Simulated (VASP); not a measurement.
# MgO (I4/mmm) in VASP: notebook

MgO is run at these levels: PBEsol; tasks: relaxation of the atoms, single point.

All numbers are computed with VASP 6.6.1; they aren't measurements. Logs are shortened: lines on timing, memory, paths and dates and some standing lists are left out, and cuts for length are marked.

## (1) The cell of the first run

The structure is tetragonal, space group I4/mmm (No. 139). The conventional cell has a = 3.010 Å, b = 3.010 Å, c = 4.191 Å, α = 90.00°, β = 90.00°, γ = 90.00°. Mg (site symmetry 4/mmm) has 6 O at 2.10 to 2.13 Å within 2.8 Å. O (site symmetry 4/mmm) has 6 Mg at 2.10 to 2.13 Å within 2.8 Å.

## (2) Relaxation of the atoms, PBEsol (strained cell)

INCAR

```
SYSTEM = MgO
PREC = Accurate ; ENCUT = 520
EDIFF = 1E-7 ; ISMEAR = 0
SIGMA = 0.02 ; LREAL = .False.
LASPH = .True. ; NELM = 120
ALGO = Normal ; ISIF = 2
LWAVE = .False. ; LCHARG = .False.
GGA = PS ; IBRION = 2
NSW = 60 ; EDIFFG = -0.002
GGA_COMPAT = .False. ; NELMIN = 4
```

KPOINTS

```
Automatic mesh
0
Gamma
  8 8 8
  0 0 0
```

POSCAR

```
MgO
1.0
    0.0000000000      2.1284518581      2.0953778598
    2.1284518581      0.0000000000      2.0953778598
    2.1284518581      2.1284518581      0.0000000000
Mg O
1 1
Direct
    0.0000000000      0.0000000000      0.0000000000
    0.5000000000      0.5000000000      0.5000000000
```

Potentials or basis: VASP PAW PBE potentials, release 64 (Mg, O).

Started as:

```bash
> cat potpaw_PBE.64/Mg/POTCAR potpaw_PBE.64/O/POTCAR > POTCAR
> mpirun -np 1 vasp_std > vasp.out
```

OUTCAR:

```text
SYSTEM = MgO
   PREC = Accurate
   ENCUT = 520
   EDIFF = 1E-7
   ISMEAR = 0
   LREAL = .False.
   LASPH = .True.
   NELM = 120
   ISIF = 2
   GGA = PS
   IBRION = 2
   NSW = 60
   EDIFFG = -0.002
   NELMIN = 4

 ion  position               nearest neighbor table
   1  0.000  0.000  0.000-   2 2.10   2 2.10   2 2.13   2 2.13   2 2.13   2 2.13
   2  0.500  0.500  0.500-   1 2.10   1 2.10   1 2.13   1 2.13   1 2.13   1 2.13

  LATTYP: Found a body centered tetragonal cell.
 ALAT       =     3.0100854846
 C/A-ratio  =     1.3922381079

  Lattice vectors:

 A1 = (   0.0000000000,  -2.1284518581,  -2.0953778598)
 A2 = (   0.0000000000,   2.1284518581,  -2.0953778598)
 A3 = (   2.1284518581,   0.0000000000,   2.0953778598)

Analysis of symmetry for initial positions (statically):
=====================================================================
 Subroutine PRICEL returns:
 Original cell was already a primitive cell.

 Routine SETGRP: Setting up the symmetry group for a
 body centered tetragonal supercell.

 Subroutine GETGRP returns: Found 16 space group operations
 (whereof 16 operations were pure point group operations)
 out of a pool of 16 trial point group operations.

The static configuration has the point symmetry D_4h.

Analysis of symmetry for dynamics (positions and initial velocities):
=====================================================================
 Subroutine PRICEL returns:
 Original cell was already a primitive cell.

 Routine SETGRP: Setting up the symmetry group for a
 body centered tetragonal supercell.

 Subroutine GETGRP returns: Found 16 space group operations
 (whereof 16 operations were pure point group operations)
 out of a pool of 16 trial point group operations.

The dynamic configuration has the point symmetry D_4h.

 Subroutine INISYM returns: Found 16 space group operations
 (whereof 16 operations are pure point group operations),
 and found     1 'primitive' translations

----------------------------------------------------------------------------------------

                                     Primitive cell

  volume of cell :      18.9854

  direct lattice vectors                    reciprocal lattice vectors
     0.000000000  2.128451858  2.095377860    -0.234912525  0.234912525  0.238620446
     2.128451858  0.000000000  2.095377860     0.234912525 -0.234912525  0.238620446
     2.128451858  2.128451858  0.000000000     0.234912525  0.234912525 -0.238620446

  length of vectors
     2.986790198  2.986790198  3.010085485     0.409032402  0.409032402  0.409032402

  position of ions in fractional coordinates (direct lattice)
     0.000000000  0.000000000  0.000000000
     0.500000000  0.500000000  0.500000000

  ion indices of the primitive-cell ions
   primitive index   ion index
                 1           1
                 2           2

----------------------------------------------------------------------------------------

 KPOINTS: Automatic mesh

Automatic generation of k-mesh.
 Grid dimensions read from file:
 generate k-points for:    8    8    8

 Generating k-lattice:

  Cartesian coordinates                     Fractional coordinates (reciprocal lattice)
    -0.029364066  0.029364066  0.029827556     0.125000000 -0.000000000  0.000000000
     0.029364066 -0.029364066  0.029827556    -0.000000000  0.125000000  0.000000000
     0.029364066  0.029364066 -0.029827556     0.000000000  0.000000000  0.125000000

  Length of vectors
     0.051129050  0.051129050  0.051129050

  Shift w.r.t. Gamma in fractional coordinates (k-lattice)
     0.000000000  0.000000000  0.000000000

 Subroutine IBZKPT returns following result:
 ===========================================

 Found     59 irreducible k-points:

 Following reciprocal coordinates:
            Coordinates               Weight
  0.000000  0.000000  0.000000      1.000000
  0.125000  0.000000  0.000000      8.000000
  0.250000  0.000000  0.000000      8.000000
  0.375000  0.000000  0.000000      8.000000
  0.500000  0.000000  0.000000      4.000000
  0.125000  0.125000  0.000000      2.000000
[... 16 lines left out ...]
  0.250000  0.000000  0.125000     16.000000
  0.375000  0.000000  0.125000     16.000000
 [... further k-points ...]
   k-points           NKPTS =     59   k-points in BZ     NKDIM =     59   number of bands    NBANDS=      8
   number of dos      NEDOS =    301   number of ions     NIONS =      2
   total plane-waves  NPLWV =  13824
   dimension x,y,z NGX =    24 NGY =   24 NGZ =   24
   dimension x,y,z NGXF=    48 NGYF=   48 NGZF=   48
   ions per type =               1   1
   NGX,Y,Z   is equivalent  to a cutoff of  13.36, 13.36, 13.26 a.u.
   NGXF,Y,Z  is equivalent  to a cutoff of  26.72, 26.72, 26.51 a.u.
 SYSTEM =  MgO
   PREC   = accura    normal or accurate (medium, high low for compatibility)
   ISTART =      0    job   : 0-new  1-cont  2-samecut
   ICHARG =      2    charge: 1-file 2-atom 10-const
   ISPIN  =      1    spin polarized calculation?
   LNONCOLLINEAR =      F non collinear calculations
   LSORBIT =      F    spin-orbit coupling
   LASPH  =      T    aspherical Exc in radial PAW
   ENCUT  =  520.0 eV  38.22 Ry    6.18 a.u.   5.55  5.55  5.60*2*pi/ulx,y,z
   NELM   =    120;   NELMIN=  4; NELMDL= -5     # of ELM steps
   EDIFF  = 0.1E-06   stopping-criterion for ELM
   LREAL  =      F    real-space projection
   EDIFFG = -.2E-02   stopping-criterion for IOM
   NSW    =     60    number of steps for IOM
   IBRION =      2    ionic relax: 0-MD 1-quasi-New 2-CG
   NFREE  =      1    steps in history (QN), initial steepest desc. (CG)
   ISIF   =      2    stress and relaxation
   ISYM   =      2    0-nonsym 1-usesym 2-fastsym
   POTIM  = 0.5000    time-step for ionic-motion
   TEBEG  =    0.0;   TEEND  =   0.0 temperature during run
   PSTRESS=    0.0 pullay stress
   NELECT =       8.0000    total number of electrons
   NUPDOWN=      -1.0000    fix difference up-down
   EMIN   =  10.00;   EMAX   =-10.00  energy-range for DOS
   EFERMI =   0.00;   METHOD = LEGACY
   ISMEAR =     0;   SIGMA  =   0.02  broadening in eV -4-tet -1-fermi 0-gaus
   EFERMI_NEDOS =   21; number of points for ismear=-14 and -15
   IALGO  =     38    algorithm
   IMIX   =      4    mixing-type and parameters
     AMIX     =   0.40;   BMIX     =  1.00
     AMIX_MAG =   1.60;   BMIX_MAG =  1.00
  volume/ion in A,a.u.               =       9.49        64.06
  Fermi-wavevector in a.u.,A,eV,Ry     =   1.227340  2.319336 20.495313  1.506363
  Thomas-Fermi vector in A             =   2.362307
   LORBIT       =      0    0 simple, 1 ext, 2 COOP (PROOUT), +10 PAW based schemes
   GGA     = PS    functional components
   LHFCALC =     F    Hartree Fock is set to
   AEXX    =    0.0000 exact exchange contribution
   IVDW    =     0    specifies the selected vdW correction
   LEPSILON=     F    determine dielectric tensor
   LRPA    =     F    only Hartree local field effects (RPA)
 conjugate gradient relaxation of ions
 non-spin polarized calculation
 Gauss-broadening in eV      SIGMA  =   0.02
  energy-cutoff  :      520.00
  volume of cell :       18.99
 maximum number of plane-waves:       531
 NGX is ok and might be reduce to    24

 number of electron       8.0000005 magnetization

 Free energy of the ion-electron system (eV)
  ---------------------------------------------------
  ext. energy  EPLUGINS =         0.00000000
  ---------------------------------------------------
  free energy    TOTEN  =       -12.50812176 eV

  energy without entropy =      -12.50812176  energy(sigma->0) =      -12.50812176

 E-fermi :   3.1354     XC(G=0): -11.2323

 val. band max:        2.9588363524   @ k =   0.0000   0.0000   0.0000
 cond. band min:       7.4259784935   @ k =   0.0000   0.0000   0.0000
 fundamental gap:      4.4671421411
 Fermi energy:         3.1353557081

 k-point     1 :       0.0000    0.0000    0.0000
  band No.  band energies     occupation
      1     -14.1763      2.00000
      2       2.9227      2.00000
      3       2.9588      2.00000
      4       2.9588      2.00000
      5       7.4260      0.00000
      6      18.4380      0.00000
      7      18.4380      0.00000
      8      18.6019      0.00000

 k-point     2 :       0.1250    0.0000    0.0000
  band No.  band energies     occupation
      1     -14.0145      2.00000
      2       1.9817      2.00000
      3       2.8379      2.00000
      4       2.8522      2.00000
      5       8.3490      0.00000
      6      16.8049      0.00000
      7      18.7809      0.00000
      8      18.9063      0.00000

 k-point     3 :       0.2500    0.0000    0.0000
  band No.  band energies     occupation
      1     -13.5938      2.00000
      2       0.2812      2.00000
      3       2.6070      2.00000
      4       2.6132      2.00000
      5       9.7893      0.00000
      6      15.2591      0.00000
      7      19.1980      0.00000
      8      19.4382      0.00000

 k-point     4 :       0.3750    0.0000    0.0000
  band No.  band energies     occupation
      1     -13.1195      2.00000
      2      -1.1167      2.00000
      3       2.3769      2.00000
      4       2.4015      2.00000
      5      10.4958      0.00000
      6      15.0503      0.00000
      7      18.9662      0.00000
      8      19.3049      0.00000

 k-point     5 :       0.5000    0.0000    0.0000
  band No.  band energies     occupation
      1     -12.9024      2.00000
      2      -1.6620      2.00000
      3       2.2855      2.00000
      4       2.3171      2.00000
      5      10.5902      0.00000
      6      15.2692      0.00000
      7      18.7881      0.00000
      8      19.1429      0.00000
[... 177 lines left out ...]
 k-point    22 :       0.1250    0.0000    0.1250
  band No.  band energies     occupation
      1     -13.9658      2.00000
      2       1.9115      2.00000
      3       2.6907      2.00000
      4       2.7391      2.00000
      5       8.6481      0.00000
      6      16.3052      0.00000
      7      18.9815      0.00000
      8      19.0651      0.00000

 k-point    23 :       0.2500    0.0000    0.1250
  band No.  band energies     occupation
      1     -13.6389      2.00000
      2       0.6834      2.00000
      3       2.4490      2.00000
      4       2.4873      2.00000
      5       9.9400      0.00000
      6      14.9921      0.00000
      7      18.9627      0.00000
      8      19.5353      0.00000

 k-point    24 :       0.3750    0.0000    0.1250
  band No.  band energies     occupation
      1     -13.1845      2.00000
      2      -0.6372      2.00000
      3       2.0892      2.00000
      4       2.2660      2.00000
      5      10.9952      0.00000
      6      14.6391      0.00000
      7      17.9644      0.00000
      8      19.6230      0.00000

 [... further k-points ...]

------------------------ aborting loop because EDIFF is reached ----------------------------------------

  FORCE on cell =-STRESS in cart. coord.  units (eV):
  Direction    XX          YY          ZZ          XY          YZ          ZX
  --------------------------------------------------------------------------------------
  -------------------------------------------------------------------------------------
  Total       -0.4367229     -0.4367229     -0.0790047      0.0000000      0.0000000     -0.0000000
  in kB      -36.8550089    -36.8550089     -6.6672015      0.0000000      0.0000000     -0.0000000
  external PRESSURE =     -26.7924064 kB  Pullay stress =       0.0000000 kB

 VOLUME and BASIS-vectors are now :
 -----------------------------------------------------------------------------
  energy-cutoff  :      520.00
  volume of cell :       18.99
      direct lattice vectors                 reciprocal lattice vectors
     0.000000000  2.128451858  2.095377860    -0.234912525  0.234912525  0.238620446
     2.128451858  0.000000000  2.095377860     0.234912525 -0.234912525  0.238620446
     2.128451858  2.128451858  0.000000000     0.234912525  0.234912525 -0.238620446

 POSITION                                       TOTAL-FORCE (eV/Angst)
 -----------------------------------------------------------------------------------
      0.00000      0.00000      0.00000        -0.000000      0.000000      0.000000
      2.12845      2.12845      2.09538         0.000000     -0.000000     -0.000000
 -----------------------------------------------------------------------------------
    total drift:                               -0.000000     -0.000000      0.000000

  FREE ENERGIE OF THE ION-ELECTRON SYSTEM (eV)
  ---------------------------------------------------
  free  energy   TOTEN  =       -12.5081217585 eV

  energy  without entropy=      -12.5081217585  energy(sigma->0) =      -12.50812176

 reached required accuracy - stopping structural energy minimisation
```

It took 7.7 s on 1 thread of Intel Xeon 8481C, shared host; peak memory 0.14 GiB.

What came out:

```yaml
Free_energy: -12.5081 eV
Pressure_after_relaxing: -2.7 GPa
Band_gap_on_the_k_mesh: 4.47 eV
```

Final structure:
```
CELL_PARAMETERS angstrom
0.00000 2.12845 2.09538
2.12845 0.00000 2.09538
2.12845 2.12845 0.00000
ATOMIC_POSITIONS crystal
Mg 0.00000 0.00000 0.00000
O 0.50000 0.50000 0.50000
```

Levels at points of the mesh, in eV from the valence-band top:
| k point | band 1 | band 2 | band 3 | band 4 | band 5 | band 6 | band 7 | band 8 |
| --- | --- | --- | --- | --- | --- | --- | --- | --- |
| (0.00, 0.00, 0.00) | -17.14 | -0.04 | 0.00 | 0.00 | 4.47 | 15.48 | 15.48 | 15.64 |
| (0.50, 0.00, 0.00) | -15.86 | -4.62 | -0.67 | -0.64 | 7.63 | 12.31 | 15.83 | 16.18 |
| (0.50, 0.50, 0.00) | -15.57 | -4.05 | -1.40 | -1.40 | 8.79 | 9.68 | 12.93 | 18.47 |
| (0.50, 0.00, 0.50) | -15.62 | -4.11 | -1.38 | -1.28 | 8.95 | 9.70 | 12.72 | 18.50 |

Caveat: the cell differs from its parent crystal (strained cell); the PAW data sets were made with another functional, which shifts forces and pressure a little.

## (3) Single point, PBEsol (strained cell)

INCAR

```
  PREC = Accurate
  ENCUT = 600
  EDIFF = 1E-6
  ISMEAR = 0
  SIGMA = 0.02
  LREAL = F
  LASPH = T
  NELM = 120
  ALGO = Normal
  ISIF = 2
  LWAVE = F
  LCHARG = T
  GGA = PS
  LELF = T
  LVHAR = T
  NBANDS = 11
  GGA_COMPAT = F
```

KPOINTS

```
Automatic mesh
0
Gamma
  8 8 8
```

POSCAR is that of step 2.

Potentials or basis: VASP PAW PBE potentials, release 64 (Mg, O).

Started as:

```bash
> cat potpaw_PBE.64/Mg/POTCAR potpaw_PBE.64/O/POTCAR > POTCAR
> mpirun -np 1 vasp_std > vasp.out
```

Wall time 5.6 s (1 thread of Intel Xeon 8481C, shared host); peak memory 0.15 GiB.

Results (log left out):

```yaml
Free_energy: -12.5110 eV
Pressure: -2.9 GPa
Band_gap_on_the_k_mesh: 4.47 eV
```

Stress tensor (GPa, compression positive):
```
-3.90  0.00  0.00
 0.00 -3.90  0.00
 0.00  0.00 -0.89
```

Levels at points of the mesh, in eV from the valence-band top:
| k point | band 1 | band 2 | band 3 | band 4 | band 5 | band 6 | band 7 | band 8 | band 9 |
| --- | --- | --- | --- | --- | --- | --- | --- | --- | --- |
| (0.00, 0.00, 0.00) | -17.13 | -0.04 | 0.00 | 0.00 | 4.47 | 15.48 | 15.48 | 15.65 | 19.34 |
| (0.50, 0.00, 0.00) | -15.86 | -4.62 | -0.67 | -0.64 | 7.63 | 12.31 | 15.83 | 16.19 | 20.51 |
| (0.50, 0.50, 0.00) | -15.57 | -4.05 | -1.40 | -1.40 | 8.79 | 9.69 | 12.93 | 18.47 | 18.47 |
| (0.50, 0.00, 0.50) | -15.62 | -4.11 | -1.38 | -1.28 | 8.95 | 9.70 | 12.72 | 18.50 | 18.80 |

Caveat: the cell differs from its parent crystal (strained cell); the PAW data sets were made with another functional, which shifts forces and pressure a little.
